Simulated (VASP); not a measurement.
Input of a VASP 6.6.1 run:

File INCAR:

```
SYSTEM = SrMg3
ALGO = Normal
EDIFF = 1E-6
ENCUT = 600
GGA = CA
GGA_COMPAT = .FALSE.
ISIF = 2
ISMEAR = 0
LASPH = .TRUE.
LCHARG = .TRUE.
LELF = .TRUE.
LREAL = .FALSE.
LVHAR = .TRUE.
LWAVE = .FALSE.
NBANDS = 16
NELM = 120
PREC = Accurate
SIGMA = 0.05
```

Contents of KPOINTS:

```
k-points
0
G
  5 5 5
  0 0 0
```

Contents of POSCAR:

```
SrMg3
1.0
    4.8325359104      0.0000000000      0.0000000000
    0.0000000000      4.8325359104      0.0000000000
    0.0000000000      0.0000000000      4.8325359104
Sr Mg
1 3
Direct
    0.0000000000      0.0000000000      0.0000000000
    0.5000000000      0.5000000000      0.0000000000
    0.5000000000      0.0000000000      0.5000000000
    0.0000000000      0.5000000000      0.5000000000
```

Potentials or basis: VASP PAW LDA potentials, release 64 (Sr_sv, Mg).

The run is started by

```console
$ cat potpaw_LDA.64/Sr_sv/POTCAR potpaw_LDA.64/Mg/POTCAR > POTCAR
$ mpirun -np 1 vasp_std > vasp.out
```

Estimate the band gap on the k mesh.

zero (bands 8 and 9 overlap by 0.77 eV).

What does it give for the pressure?

-0.2 GPa.

Time and hardware: the LDA single point behind this (4 atoms in its input) took 21 s of wall time on one MPI rank of Intel Xeon 8481C. The host was shared with other jobs, which can slow a run.
